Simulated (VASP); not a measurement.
# RbCl (Fm-3m) in VASP: notebook

The runs below take RbCl through single point, with PBEsol+D3(BJ), revPBE+D4.

All numbers are computed with VASP 6.6.1; they aren't measurements. Logs are shortened: lines on timing, memory, paths and dates and some standing lists are left out, and cuts for length are marked.

## (1) The cell of the first run

Symmetry: Fm-3m, No. 225, cubic system. Conventional cell: a = 6.548 Å, b = 6.548 Å, c = 6.548 Å, α = 90.00°, β = 90.00°, γ = 90.00°. Rb (site symmetry m-3m) has 6 Cl at 3.27 Å within 4.3 Å. Within 4.3 Å of Cl (site symmetry m-3m) lie 6 Rb at 3.27 Å.

## (2) Single point, PBEsol+D3(BJ)

File INCAR:

```
PREC = Accurate ; ENCUT = 500
EDIFF = 1E-6 ; ISMEAR = -1
SIGMA = 0.05 ; LREAL = False
LASPH = True ; NELM = 120
ALGO = Normal ; ISIF = 2
LWAVE = False ; LCHARG = False
GGA = PS ; IVDW = 12
NBANDS = 15 ; GGA_COMPAT = False
```

File KPOINTS:

```
regular mesh
0
Gamma
  7 7 7
```

File POSCAR:

```
RbCl
1.0
    0.0000000000      3.2740000000      3.2740000000
    3.2740000000      0.0000000000      3.2740000000
    3.2740000000      3.2740000000      0.0000000000
Rb Cl
1 1
Direct
    0.0000000000      0.0000000000      0.0000000000
    0.5000000000      0.5000000000      0.5000000000
```

Potentials or basis: VASP PAW PBE potentials, release 64 (Rb_sv, Cl).

Command:

```
$ cat potpaw_PBE.64/Rb_sv/POTCAR potpaw_PBE.64/Cl/POTCAR > POTCAR
$ mpirun -np 1 vasp_std > vasp.out
```

OUTCAR:

```text
PREC = Accurate
   ENCUT = 500
   EDIFF = 1E-6
   ISMEAR = -1
   LREAL = False
   LASPH = True
   NELM = 120
   ISIF = 2
   GGA = PS
   IVDW = 12
 IVDW          = 12

 ion  position               nearest neighbor table
   1  0.000  0.000  0.000-   2 3.27   2 3.27   2 3.27   2 3.27   2 3.27   2 3.27
   2  0.500  0.500  0.500-   1 3.27   1 3.27   1 3.27   1 3.27   1 3.27   1 3.27

  LATTYP: Found a face centered cubic cell.
 ALAT       =     6.5480000000

  Lattice vectors:

 A1 = (   0.0000000000,   3.2740000000,   3.2740000000)
 A2 = (   3.2740000000,   0.0000000000,   3.2740000000)
 A3 = (   3.2740000000,   3.2740000000,   0.0000000000)

Analysis of symmetry for initial positions (statically):
=====================================================================
 Subroutine PRICEL returns:
 Original cell was already a primitive cell.

 Routine SETGRP: Setting up the symmetry group for a
 face centered cubic supercell.

 Subroutine GETGRP returns: Found 48 space group operations
 (whereof 48 operations were pure point group operations)
 out of a pool of 48 trial point group operations.

The static configuration has the point symmetry O_h .

Analysis of symmetry for dynamics (positions and initial velocities):
=====================================================================
 Subroutine PRICEL returns:
 Original cell was already a primitive cell.

 Routine SETGRP: Setting up the symmetry group for a
 face centered cubic supercell.

 Subroutine GETGRP returns: Found 48 space group operations
 (whereof 48 operations were pure point group operations)
 out of a pool of 48 trial point group operations.

The dynamic configuration has the point symmetry O_h .

 Subroutine INISYM returns: Found 48 space group operations
 (whereof 48 operations are pure point group operations),
 and found     1 'primitive' translations

----------------------------------------------------------------------------------------

                                     Primitive cell

  volume of cell :      70.1885

  direct lattice vectors                    reciprocal lattice vectors
     0.000000000  3.274000000  3.274000000    -0.152718387  0.152718387  0.152718387
     3.274000000  0.000000000  3.274000000     0.152718387 -0.152718387  0.152718387
     3.274000000  3.274000000  0.000000000     0.152718387  0.152718387 -0.152718387

  length of vectors
     4.630135203  4.630135203  4.630135203     0.264516006  0.264516006  0.264516006

  position of ions in fractional coordinates (direct lattice)
     0.000000000  0.000000000  0.000000000
     0.500000000  0.500000000  0.500000000

  ion indices of the primitive-cell ions
   primitive index   ion index
                 1           1
                 2           2

----------------------------------------------------------------------------------------

 KPOINTS: regular mesh

Automatic generation of k-mesh.
 Grid dimensions read from file:
 generate k-points for:    7    7    7

 Generating k-lattice:

  Cartesian coordinates                     Fractional coordinates (reciprocal lattice)
    -0.021816912  0.021816912  0.021816912     0.142857143  0.000000000  0.000000000
     0.021816912 -0.021816912  0.021816912     0.000000000  0.142857143  0.000000000
     0.021816912  0.021816912 -0.021816912     0.000000000  0.000000000  0.142857143

  Length of vectors
     0.037788001  0.037788001  0.037788001

  Shift w.r.t. Gamma in fractional coordinates (k-lattice)
     0.000000000  0.000000000  0.000000000

 Subroutine IBZKPT returns following result:
 ===========================================

 Found     20 irreducible k-points:

 Following reciprocal coordinates:
            Coordinates               Weight
  0.000000  0.000000  0.000000      1.000000
  0.142857  0.000000  0.000000      8.000000
  0.285714  0.000000  0.000000      8.000000
  0.428571  0.000000  0.000000      8.000000
  0.142857  0.142857  0.000000      6.000000
  0.285714  0.142857  0.000000     24.000000
[... 12 lines left out ...]
 -0.428571  0.428571  0.142857     24.000000
 -0.285714  0.428571  0.142857     24.000000
   k-points           NKPTS =     20   k-points in BZ     NKDIM =     20   number of bands    NBANDS=     15
   number of dos      NEDOS =    301   number of ions     NIONS =      2
   total plane-waves  NPLWV =  46656
   dimension x,y,z NGX =    36 NGY =   36 NGZ =   36
   dimension x,y,z NGXF=    72 NGYF=   72 NGZF=   72
   ions per type =               1   1
   NGX,Y,Z   is equivalent  to a cutoff of  12.93, 12.93, 12.93 a.u.
   NGXF,Y,Z  is equivalent  to a cutoff of  25.85, 25.85, 25.85 a.u.
 SYSTEM =  unknown system
   PREC   = accura    normal or accurate (medium, high low for compatibility)
   ISTART =      0    job   : 0-new  1-cont  2-samecut
   ICHARG =      2    charge: 1-file 2-atom 10-const
   ISPIN  =      1    spin polarized calculation?
   LNONCOLLINEAR =      F non collinear calculations
   LSORBIT =      F    spin-orbit coupling
   LASPH  =      T    aspherical Exc in radial PAW
   ENCUT  =  500.0 eV  36.75 Ry    6.06 a.u.   8.44  8.44  8.44*2*pi/ulx,y,z
   NELM   =    120;   NELMIN=  2; NELMDL= -5     # of ELM steps
   EDIFF  = 0.1E-05   stopping-criterion for ELM
   LREAL  =      F    real-space projection
   EDIFFG = 0.1E-04   stopping-criterion for IOM
   NSW    =      0    number of steps for IOM
   IBRION =     -1    ionic relax: 0-MD 1-quasi-New 2-CG
   NFREE  =      0    steps in history (QN), initial steepest desc. (CG)
   ISIF   =      2    stress and relaxation
   ISYM   =      2    0-nonsym 1-usesym 2-fastsym
   POTIM  = 0.5000    time-step for ionic-motion
   TEBEG  =    0.0;   TEEND  =   0.0 temperature during run
   PSTRESS=    0.0 pullay stress
   NELECT =      16.0000    total number of electrons
   NUPDOWN=      -1.0000    fix difference up-down
   EMIN   =  10.00;   EMAX   =-10.00  energy-range for DOS
   EFERMI =   0.00;   METHOD = LEGACY
   ISMEAR =    -1;   SIGMA  =   0.05  broadening in eV -4-tet -1-fermi 0-gaus
   EFERMI_NEDOS =   21; number of points for ismear=-14 and -15
   IALGO  =     38    algorithm
   IMIX   =      4    mixing-type and parameters
     AMIX     =   0.40;   BMIX     =  1.00
     AMIX_MAG =   1.60;   BMIX_MAG =  1.00
  volume/ion in A,a.u.               =      35.09       236.83
  Fermi-wavevector in a.u.,A,eV,Ry     =   1.000060  1.889840 13.607465  1.000120
  Thomas-Fermi vector in A             =   2.132392
   LORBIT       =      0    0 simple, 1 ext, 2 COOP (PROOUT), +10 PAW based schemes
   GGA     = PS    functional components
   LHFCALC =     F    Hartree Fock is set to
   AEXX    =    0.0000 exact exchange contribution
   IVDW    =    12    specifies the selected vdW correction
   LEPSILON=     F    determine dielectric tensor
   LRPA    =     F    only Hartree local field effects (RPA)
 non-spin polarized calculation
  energy-cutoff  :      500.00
  volume of cell :       70.19
 maximum number of plane-waves:      1807
 NGX is ok and might be reduce to    36
   NGX = 17   NGY = 17   NGZ = 17

 number of electron      16.0000001 magnetization

 Free energy of the ion-electron system (eV)
  ---------------------------------------------------
  ext. energy  EPLUGINS =         0.00000000
  ---------------------------------------------------
  free energy    TOTEN  =        -6.89452254 eV

  energy without entropy =       -6.89452254  energy(sigma->0) =       -6.89452254

 E-fermi :  -0.7959     XC(G=0):  -7.5903

 val. band max:       -1.8941100464   @ k =   0.0000   0.0000   0.0000
 cond. band min:       2.9932165713   @ k =   0.0000   0.0000   0.0000
 fundamental gap:      4.8873266176
 Fermi energy:        -0.7958979724

 k-point     1 :       0.0000    0.0000    0.0000
  band No.  band energies     occupation
      1     -25.7352      2.00000
      2     -13.8770      2.00000
      3      -9.7951      2.00000
      4      -9.7951      2.00000
      5      -9.7951      2.00000
      6      -1.8941      2.00000
      7      -1.8941      2.00000
      8      -1.8941      2.00000
      9       2.9932      0.00000
     10       6.0188      0.00000
     11       6.0188      0.00000
     12       6.0188      0.00000
     13       7.0098      0.00000
     14       7.0098      0.00000
     15      10.0615      0.00000

 k-point     2 :       0.1429    0.0000    0.0000
  band No.  band energies     occupation
      1     -25.7318      2.00000
      2     -13.8901      2.00000
      3      -9.7975      2.00000
      4      -9.7975      2.00000
      5      -9.7892      2.00000
      6      -2.1042      2.00000
      7      -1.9668      2.00000
      8      -1.9668      2.00000
      9       3.4737      0.00000
     10       5.8676      0.00000
     11       6.2791      0.00000
     12       6.2791      0.00000
     13       7.3224      0.00000
     14       7.3224      0.00000
     15      10.8905      0.00000

 k-point     3 :       0.2857    0.0000    0.0000
  band No.  band energies     occupation
      1     -25.7244      2.00000
      2     -13.9193      2.00000
      3      -9.8030      2.00000
      4      -9.8030      2.00000
      5      -9.7762      2.00000
      6      -2.5012      2.00000
      7      -2.1221      2.00000
      8      -2.1221      2.00000
      9       4.5895      0.00000
     10       5.7907      0.00000
     11       7.0194      0.00000
     12       7.0194      0.00000
     13       8.1524      0.00000
     14       8.1524      0.00000
     15      11.4723      0.00000

 k-point     4 :       0.4286    0.0000    0.0000
  band No.  band energies     occupation
      1     -25.7183      2.00000
      2     -13.9426      2.00000
      3      -9.8073      2.00000
      4      -9.8073      2.00000
      5      -9.7660      2.00000
      6      -2.7709      2.00000
      7      -2.2396      2.00000
      8      -2.2396      2.00000
      9       5.5962      0.00000
     10       5.9710      0.00000
     11       8.0087      0.00000
     12       8.0087      0.00000
     13       9.1494      0.00000
     14       9.1494      0.00000
     15      10.3357      0.00000
[... 235 lines left out ...]
 k-point    18 :      -0.4286    0.2857    0.1429
  band No.  band energies     occupation
      1     -25.7150      2.00000
      2     -13.8957      2.00000
      3      -9.9219      2.00000
      4      -9.8968      2.00000
      5      -9.7869      2.00000
      6      -2.5303      2.00000
      7      -2.2183      2.00000
      8      -2.1344      2.00000
      9       5.5264      0.00000
     10       5.8440      0.00000
     11       7.5872      0.00000
     12       8.1861      0.00000
     13       8.7427      0.00000
     14       9.4080      0.00000
     15       9.9878      0.00000

 k-point    19 :      -0.4286    0.4286    0.1429
  band No.  band energies     occupation
      1     -25.7133      2.00000
      2     -13.8572      2.00000
      3     -10.0101      2.00000
      4      -9.9316      2.00000
      5      -9.8265      2.00000
      6      -2.3053      2.00000
      7      -2.1752      2.00000
      8      -2.0567      2.00000
      9       4.7663      0.00000
     10       6.2149      0.00000
     11       7.3168      0.00000
     12       8.2784      0.00000
     13       8.6857      0.00000
     14       9.5534      0.00000
     15      10.1128      0.00000

 k-point    20 :      -0.2857    0.4286    0.1429
  band No.  band energies     occupation
      1     -25.7127      2.00000
      2     -13.8679      2.00000
      3     -10.0030      2.00000
      4      -9.9437      2.00000
      5      -9.7899      2.00000
      6      -2.3856      2.00000
      7      -2.1577      2.00000
      8      -2.1461      2.00000
      9       5.3867      0.00000
     10       6.0789      0.00000
     11       7.4080      0.00000
     12       7.5765      0.00000
     13       9.3797      0.00000
     14       9.4927      0.00000
     15      10.5553      0.00000

------------------------ aborting loop because EDIFF is reached ----------------------------------------

 Edisp (eV)   -0.38271

 E8    (eV) :    -0.2701

  FORCE on cell =-STRESS in cart. coord.  units (eV):
  Direction    XX          YY          ZZ          XY          YZ          ZX
  --------------------------------------------------------------------------------------
  -------------------------------------------------------------------------------------
  Total      -0.41728    -0.41728    -0.41728     0.00000     0.00000    -0.00000
  in kB      -9.52526    -9.52526    -9.52526     0.00000     0.00000    -0.00000
  external pressure =       -9.53 kB  Pullay stress =        0.00 kB

 VOLUME and BASIS-vectors are now :
 -----------------------------------------------------------------------------
  energy-cutoff  :      500.00
  volume of cell :       70.19
      direct lattice vectors                 reciprocal lattice vectors
     0.000000000  3.274000000  3.274000000    -0.152718387  0.152718387  0.152718387
     3.274000000  0.000000000  3.274000000     0.152718387 -0.152718387  0.152718387
     3.274000000  3.274000000  0.000000000     0.152718387  0.152718387 -0.152718387

 POSITION                                       TOTAL-FORCE (eV/Angst)
 -----------------------------------------------------------------------------------
      0.00000      0.00000      0.00000         0.000000     -0.000000      0.000000
      3.27400      3.27400      3.27400        -0.000000      0.000000     -0.000000
 -----------------------------------------------------------------------------------
    total drift:                                0.000000      0.000000      0.000000

  FREE ENERGIE OF THE ION-ELECTRON SYSTEM (eV)
  ---------------------------------------------------
  free  energy   TOTEN  =        -7.2772280599 eV

  energy  without entropy=       -7.2772280598  energy(sigma->0) =       -7.27722806
```

It took 46 s on 1 thread of AMD EPYC 7R13, shared host; peak memory 0.18 GiB.

What came out:

```yaml
Free_energy: -7.2772 eV
Pressure: -1.0 GPa
Band_gap_on_the_k_mesh: 4.89 eV, direct
Dispersion_energy_per_atom: -0.191 eV
```

Caveat: the PAW data sets were made with another functional, which shifts forces and pressure a little.

(Continued in part 2 of 2.)
